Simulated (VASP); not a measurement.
# In4PtSe (F-43m) in VASP: notebook

Runs on In4PtSe. Level: PBE. Tasks: single point.

Program: VASP 6.6.1. These are calculated values, not measurements. Logs are shortened: lines on timing, memory, paths and dates and some standing lists are left out, and cuts for length are marked.

## (1) The cell of the first run

It takes space group F-43m (No. 216, cubic). Conventional cell: a = 8.491 Å, b = 8.491 Å, c = 8.491 Å, α = 90.00°, β = 90.00°, γ = 90.00°. In (site symmetry 3m) has 6 In at 2.99 to 3.01 Å and 3 Pt at 3.52 Å and 3 Se at 3.52 Å within 3.9 Å. Within 4.6 Å of Pt (site symmetry -43m) lie 12 In at 3.52 Å and 4 Se at 3.68 Å. Within 4.6 Å of Se (site symmetry -43m) lie 12 In at 3.52 Å and 4 Pt at 3.68 Å.

The cell was generated, and may not be a known phase.

## (2) Single point, PBE

Contents of INCAR:

```
PREC     = Accurate       # precision mode
ENCUT    = 500            # plane-wave cutoff, eV
EDIFF    = 1E-6           # SCF threshold, eV
ISMEAR   = 0              # smearing method
SIGMA    = 0.2            # smearing width, eV
LREAL    = False          # projectors in reciprocal space
LASPH    = True           # aspherical terms in the spheres
NELM     = 120            # most SCF steps
ALGO     = Normal         # electronic algorithm
ISIF     = 2              # what is computed and relaxed
LWAVE    = False          # write WAVECAR
LCHARG   = False          # write CHGCAR
GGA      = PE             # functional
NBANDS   = 43             # bands
GGA_COMPAT= False
```

Contents of KPOINTS:

```
Automatic mesh
0
Gamma
  4 4 4
```

Contents of POSCAR:

```
In4PtSe
1.0
    0.0000000000      4.2452915346      4.2452915346
    4.2452915346      0.0000000000      4.2452915346
    4.2452915346      4.2452915346      0.0000000000
In Pt Se
4 1 1
Direct
    0.8762654325      0.3745781892      0.3745781892
    0.3745781892      0.3745781892      0.3745781892
    0.3745781892      0.8762654325      0.3745781892
    0.3745781892      0.3745781892      0.8762654325
    0.0000000000      0.0000000000      0.0000000000
    0.7500000000      0.7500000000      0.7500000000
```

Potentials or basis: VASP PAW PBE potentials, release 64 (In_d, Pt, Se).

Command:

```bash
$ cat potpaw_PBE.64/In_d/POTCAR potpaw_PBE.64/Pt/POTCAR potpaw_PBE.64/Se/POTCAR > POTCAR
$ mpirun -np 1 vasp_std > vasp.out
```

OUTCAR:

```text
PREC = Accurate
   ENCUT = 500
   EDIFF = 1E-6
   ISMEAR = 0
   LREAL = False
   LASPH = True
   NELM = 120
   ISIF = 2
   GGA = PE

 ion  position               nearest neighbor table
   1  0.876  0.375  0.375-   2 2.99   3 2.99   4 2.99   3 3.01   4 3.01   2 3.01   5 3.52   5 3.52
                             5 3.52
   2  0.375  0.375  0.375-   1 2.99   3 2.99   4 2.99   1 3.01   3 3.01   4 3.01   5 3.52   5 3.52
                             5 3.52
   3  0.375  0.876  0.375-   1 2.99   2 2.99   4 2.99   1 3.01   4 3.01   2 3.01   5 3.52   5 3.52
                             5 3.52
   4  0.375  0.375  0.876-   1 2.99   2 2.99   3 2.99   3 3.01   1 3.01   2 3.01   5 3.52   5 3.52
                             5 3.52
   5  0.000  0.000  0.000-   1 3.52   3 3.52   1 3.52   4 3.52   3 3.52   4 3.52   2 3.52   2 3.52
                             2 3.52   1 3.52   3 3.52   4 3.52
   6  0.750  0.750  0.750-

  LATTYP: Found a face centered cubic cell.
 ALAT       =     8.4905830692

  Lattice vectors:

 A1 = (   0.0000000000,   4.2452915346,   4.2452915346)
 A2 = (   4.2452915346,   0.0000000000,   4.2452915346)
 A3 = (   4.2452915346,   4.2452915346,   0.0000000000)

Analysis of symmetry for initial positions (statically):
=====================================================================
 Subroutine PRICEL returns:
 Original cell was already a primitive cell.

 Routine SETGRP: Setting up the symmetry group for a
 face centered cubic supercell.

 Subroutine GETGRP returns: Found 24 space group operations
 (whereof 24 operations were pure point group operations)
 out of a pool of 48 trial point group operations.

The static configuration has the point symmetry T_d .

Analysis of symmetry for dynamics (positions and initial velocities):
=====================================================================
 Subroutine PRICEL returns:
 Original cell was already a primitive cell.

 Routine SETGRP: Setting up the symmetry group for a
 face centered cubic supercell.

 Subroutine GETGRP returns: Found 24 space group operations
 (whereof 24 operations were pure point group operations)
 out of a pool of 48 trial point group operations.

The dynamic configuration has the point symmetry T_d .

 Subroutine INISYM returns: Found 24 space group operations
 (whereof 24 operations are pure point group operations),
 and found     1 'primitive' translations

----------------------------------------------------------------------------------------

                                     Primitive cell

  volume of cell :     153.0215

  direct lattice vectors                    reciprocal lattice vectors
     0.000000000  4.245291535  4.245291535    -0.117777542  0.117777542  0.117777542
     4.245291535  0.000000000  4.245291535     0.117777542 -0.117777542  0.117777542
     4.245291535  4.245291535  0.000000000     0.117777542  0.117777542 -0.117777542

  length of vectors
     6.003748864  6.003748864  6.003748864     0.203996686  0.203996686  0.203996686

  position of ions in fractional coordinates (direct lattice)
     0.876265432  0.374578189  0.374578189
     0.374578189  0.374578189  0.374578189
     0.374578189  0.876265432  0.374578189
     0.374578189  0.374578189  0.876265432
     0.000000000  0.000000000  0.000000000
     0.750000000  0.750000000  0.750000000

  ion indices of the primitive-cell ions
   primitive index   ion index
                 1           1
                 2           2
                 3           3
                 4           4
                 5           5
                 6           6

----------------------------------------------------------------------------------------

 KPOINTS: Automatic mesh

Automatic generation of k-mesh.
 Grid dimensions read from file:
 generate k-points for:    4    4    4

 Generating k-lattice:

  Cartesian coordinates                     Fractional coordinates (reciprocal lattice)
    -0.029444385  0.029444385  0.029444385     0.250000000  0.000000000  0.000000000
     0.029444385 -0.029444385  0.029444385     0.000000000  0.250000000  0.000000000
     0.029444385  0.029444385 -0.029444385     0.000000000  0.000000000  0.250000000

  Length of vectors
     0.050999171  0.050999171  0.050999171

  Shift w.r.t. Gamma in fractional coordinates (k-lattice)
     0.000000000  0.000000000  0.000000000

 Subroutine IBZKPT returns following result:
 ===========================================

 Found      8 irreducible k-points:

 Following reciprocal coordinates:
            Coordinates               Weight
  0.000000  0.000000  0.000000      1.000000
  0.250000  0.000000  0.000000      8.000000
  0.500000  0.000000  0.000000      4.000000
  0.250000  0.250000  0.000000      6.000000
  0.500000  0.250000  0.000000     24.000000
 -0.250000  0.250000  0.000000     12.000000
  0.500000  0.500000  0.000000      3.000000
 -0.250000  0.500000  0.250000      6.000000
   k-points           NKPTS =      8   k-points in BZ     NKDIM =      8   number of bands    NBANDS=     43
   number of dos      NEDOS =    301   number of ions     NIONS =      6
   total plane-waves  NPLWV = 110592
   dimension x,y,z NGX =    48 NGY =   48 NGZ =   48
   dimension x,y,z NGXF=    96 NGYF=   96 NGZF=   96
   ions per type =               4   1   1
   NGX,Y,Z   is equivalent  to a cutoff of  13.29, 13.29, 13.29 a.u.
   NGXF,Y,Z  is equivalent  to a cutoff of  26.58, 26.58, 26.58 a.u.
 SYSTEM =  unknown system
   PREC   = accura    normal or accurate (medium, high low for compatibility)
   ISTART =      0    job   : 0-new  1-cont  2-samecut
   ICHARG =      2    charge: 1-file 2-atom 10-const
   ISPIN  =      1    spin polarized calculation?
   LNONCOLLINEAR =      F non collinear calculations
   LSORBIT =      F    spin-orbit coupling
   LASPH  =      T    aspherical Exc in radial PAW
   ENCUT  =  500.0 eV  36.75 Ry    6.06 a.u.  10.95 10.95 10.95*2*pi/ulx,y,z
   NELM   =    120;   NELMIN=  2; NELMDL= -5     # of ELM steps
   EDIFF  = 0.1E-05   stopping-criterion for ELM
   LREAL  =      F    real-space projection
   EDIFFG = 0.1E-04   stopping-criterion for IOM
   NSW    =      0    number of steps for IOM
   IBRION =     -1    ionic relax: 0-MD 1-quasi-New 2-CG
   NFREE  =      0    steps in history (QN), initial steepest desc. (CG)
   ISIF   =      2    stress and relaxation
   ISYM   =      2    0-nonsym 1-usesym 2-fastsym
   POTIM  = 0.5000    time-step for ionic-motion
   TEBEG  =    0.0;   TEEND  =   0.0 temperature during run
   PSTRESS=    0.0 pullay stress
   NELECT =      68.0000    total number of electrons
   NUPDOWN=      -1.0000    fix difference up-down
   EMIN   =  10.00;   EMAX   =-10.00  energy-range for DOS
   EFERMI =   0.00;   METHOD = LEGACY
   ISMEAR =     0;   SIGMA  =   0.20  broadening in eV -4-tet -1-fermi 0-gaus
   EFERMI_NEDOS =   21; number of points for ismear=-14 and -15
   IALGO  =     38    algorithm
   IMIX   =      4    mixing-type and parameters
     AMIX     =   0.40;   BMIX     =  1.00
     AMIX_MAG =   1.60;   BMIX_MAG =  1.00
  volume/ion in A,a.u.               =      25.50       172.11
  Fermi-wavevector in a.u.,A,eV,Ry     =   1.249281  2.360800 21.234668  1.560704
  Thomas-Fermi vector in A             =   2.383329
   LORBIT       =      0    0 simple, 1 ext, 2 COOP (PROOUT), +10 PAW based schemes
   GGA     = PE    functional components
   LHFCALC =     F    Hartree Fock is set to
   AEXX    =    0.0000 exact exchange contribution
   IVDW    =     0    specifies the selected vdW correction
   LEPSILON=     F    determine dielectric tensor
   LRPA    =     F    only Hartree local field effects (RPA)
 non-spin polarized calculation
 Gauss-broadening in eV      SIGMA  =   0.20
  energy-cutoff  :      500.00
  volume of cell :      153.02
 maximum number of plane-waves:      3895
 NGX is ok and might be reduce to    48

 number of electron      68.0000019 magnetization

 Free energy of the ion-electron system (eV)
  ---------------------------------------------------
  ext. energy  EPLUGINS =         0.00000000
  ---------------------------------------------------
  free energy    TOTEN  =       -17.45519101 eV

  energy without entropy =      -17.39291536  energy(sigma->0) =      -17.42405318

 E-fermi :   6.2186     XC(G=0): -10.1975

 val. band max:        6.2094787272   @ k =   0.0000   0.0000   0.0000
 cond. band min:       6.2364967831   @ k =   0.2500   0.2500   0.0000
 fundamental gap:      0.0270180559
 Fermi energy:         6.2186345905

 k-point     1 :       0.0000    0.0000    0.0000
  band No.  band energies     occupation
      1      -9.0854      2.00000
      2      -8.8072      2.00000
      3      -8.8072      2.00000
      4      -8.8072      2.00000
      5      -8.7621      2.00000
      6      -8.7621      2.00000
[... 35 lines left out ...]
     42      12.4034      0.00000
     43      12.4034      0.00000

 k-point     2 :       0.2500    0.0000    0.0000
  band No.  band energies     occupation
      1      -9.0060      2.00000
      2      -8.7769      2.00000
      3      -8.7755      2.00000
      4      -8.7755      2.00000
      5      -8.6803      2.00000
      6      -8.6803      2.00000
[... 35 lines left out ...]
     42      11.7449      0.00000
     43      11.7449      0.00000

 k-point     3 :       0.5000    0.0000    0.0000
  band No.  band energies     occupation
      1      -8.9307      2.00000
      2      -8.7632      2.00000
      3      -8.7632      2.00000
      4      -8.6719      2.00000
      5      -8.4657      2.00000
      6      -8.4550      2.00000
[... 35 lines left out ...]
     42      10.7983      0.00000
     43      11.1619      0.00000

 k-point     4 :       0.2500    0.2500    0.0000
  band No.  band energies     occupation
      1      -8.9688      2.00000
      2      -8.7910      2.00000
      3      -8.7412      2.00000
      4      -8.7124      2.00000
      5      -8.7124      2.00000
      6      -8.6553      2.00000
[... 35 lines left out ...]
     42      11.4546      0.00000
     43      12.1864      0.00000

 k-point     5 :       0.5000    0.2500    0.0000
  band No.  band energies     occupation
      1      -8.8573      2.00000
      2      -8.7383      2.00000
      3      -8.7216      2.00000
      4      -8.6719      2.00000
      5      -8.5623      2.00000
      6      -8.4848      2.00000
[... 35 lines left out ...]
     42      11.0234      0.00000
     43      12.5315      0.00000

 k-point     6 :      -0.2500    0.2500    0.0000
  band No.  band energies     occupation
      1      -8.8999      2.00000
      2      -8.7503      2.00000
      3      -8.7439      2.00000
      4      -8.6808      2.00000
      5      -8.6437      2.00000
      6      -8.5149      2.00000
[... 35 lines left out ...]
     42      11.9555      0.00000
     43      12.6978      0.00000

 k-point     7 :       0.5000    0.5000    0.0000
  band No.  band energies     occupation
      1      -8.7965      2.00000
      2      -8.7923      2.00000
      3      -8.6024      2.00000
      4      -8.5852      2.00000
      5      -8.5589      2.00000
      6      -8.5589      2.00000
[... 35 lines left out ...]
     42      10.5829      0.00000
     43      10.5829      0.00000

 k-point     8 :      -0.2500    0.5000    0.2500
  band No.  band energies     occupation
      1      -8.7260      2.00000
      2      -8.7155      2.00000
      3      -8.7145      2.00000
      4      -8.7139      2.00000
      5      -8.5108      2.00000
      6      -8.5010      2.00000
[... 35 lines left out ...]
     42      11.6195      0.00000
     43      11.6507      0.00000

------------------------ aborting loop because EDIFF is reached ----------------------------------------

  FORCE on cell =-STRESS in cart. coord.  units (eV):
  Direction    XX          YY          ZZ          XY          YZ          ZX
  --------------------------------------------------------------------------------------
  -------------------------------------------------------------------------------------
  Total       -0.0845480     -0.0845480     -0.0845480      0.0000000      0.0000000      0.0000000
  in kB       -0.8852409     -0.8852409     -0.8852409      0.0000000      0.0000000      0.0000000
  external PRESSURE =      -0.8852409 kB  Pullay stress =       0.0000000 kB

 VOLUME and BASIS-vectors are now :
 -----------------------------------------------------------------------------
  energy-cutoff  :      500.00
  volume of cell :      153.02
      direct lattice vectors                 reciprocal lattice vectors
     0.000000000  4.245291535  4.245291535    -0.117777542  0.117777542  0.117777542
     4.245291535  0.000000000  4.245291535     0.117777542 -0.117777542  0.117777542
     4.245291535  4.245291535  0.000000000     0.117777542  0.117777542 -0.117777542

 POSITION                                       TOTAL-FORCE (eV/Angst)
 -----------------------------------------------------------------------------------
      3.18039      5.31020      5.31020        -0.011512      0.011512      0.011512
      3.18039      3.18039      3.18039        -0.011512     -0.011512     -0.011512
      5.31020      3.18039      5.31020         0.011512     -0.011512      0.011512
      5.31020      5.31020      3.18039         0.011512      0.011512     -0.011512
      0.00000      0.00000      0.00000         0.000000     -0.000000     -0.000000
      6.36794      6.36794      6.36794         0.000000     -0.000000     -0.000000
 -----------------------------------------------------------------------------------
    total drift:                               -0.000000     -0.000000     -0.000000

  FREE ENERGIE OF THE ION-ELECTRON SYSTEM (eV)
  ---------------------------------------------------
  free  energy   TOTEN  =       -17.4551910095 eV

  energy  without entropy=      -17.3929153582  energy(sigma->0) =      -17.42405318
```

It took 83 s on 1 thread of Intel Xeon 8481C, shared host; peak memory 0.33 GiB.

Results:

| Quantity | Value |
| --- | --- |
| Free energy | -17.4552 eV |
| Pressure | -0.1 GPa |
| Largest force | 0.020 eV/Å |
| Band gap on the k mesh | zero (bands 34 and 35 overlap by 0.07 eV) |

Forces in eV/Å, atoms in the order of the input:
```
In  -0.012  0.012  0.012
In  -0.012 -0.012 -0.012
In   0.012 -0.012  0.012
In   0.012  0.012 -0.012
Pt   0.000  0.000  0.000
Se   0.000  0.000  0.000
```

Caveat: spin-orbit coupling is left out, which moves the levels of the heavy elements.

## (3) Single point, PBE

This run uses another cell than the first one, of 25.57 Å³/atom.

Contents of INCAR:

```
SYSTEM = In4PtSe
ALGO = Normal
EDIFF = 1E-6
ENCUT = 500
GGA = PE
GGA_COMPAT = .False.
ISIF = 2
ISMEAR = 0
LASPH = .True.
LCHARG = .False.
LREAL = .False.
LWAVE = .False.
NBANDS = 43
NELM = 120
PREC = Accurate
SIGMA = 0.2
```

Contents of KPOINTS:

```
k-points
0
Gamma
  4 4 4
  0 0 0
```

Contents of POSCAR:

```
In4PtSe
1.0
    0.0000000000      4.2490830893      4.2490830893
    4.2490830893      0.0000000000      4.2490830893
    4.2490830893      4.2490830893      0.0000000000
In Pt Se
4 1 1
Direct
    0.6252205066      0.1243384801      0.6252205066
    0.6252205066      0.6252205066      0.1243384801
    0.1243384801      0.6252205066      0.6252205066
    0.6252205066      0.6252205066      0.6252205066
    0.0000000000      0.0000000000      0.0000000000
    0.2500000000      0.2500000000      0.2500000000
```

Potentials or basis: VASP PAW PBE potentials, release 64 (In_d, Pt, Se).

Command:

```bash
$ cat potpaw_PBE.64/In_d/POTCAR potpaw_PBE.64/Pt/POTCAR potpaw_PBE.64/Se/POTCAR > POTCAR
$ mpirun -np 1 vasp_std > vasp.out
```

Run time: 1.7 min. Hardware: 1 thread of Intel Xeon 8481C, shared host; peak memory 0.33 GiB.

Results (log left out):

```yaml
Free_energy: -17.4543 eV
Pressure: -0.2 GPa
Largest_force: 0.078 eV/Å
Band_gap_on_the_k_mesh: zero (bands 34 and 35 overlap by 0.07 eV)
```

Forces on the atoms (eV/Å):
```
In  -0.045  0.045 -0.045
In  -0.045 -0.045  0.045
In   0.045 -0.045 -0.045
In   0.045  0.045  0.045
Pt   0.000  0.000  0.000
Se   0.000  0.000  0.000
```

Levels at points of the mesh, in eV from the Fermi level:
```tsv
k point	band 30	band 31	band 32	band 33	band 34	band 35	band 36	band 37	band 38	band 39
(0.00, 0.00, 0.00)	-1.90	-1.90	-0.70	-0.70	-0.70	0.00	0.17	0.17	0.17	1.68
(0.50, 0.00, 0.00)	-1.63	-1.17	-0.76	-0.76	-0.47	0.85	1.33	1.33	2.86	2.86
(0.50, 0.50, 0.00)	-1.51	-1.25	-0.15	-0.15	-0.13	-0.12	2.36	2.95	3.13	3.13
```

Caveat: spin-orbit coupling is left out, which moves the levels of the heavy elements.

The gap in the log of VASP goes by the Fermi energy; the results here count the filled bands.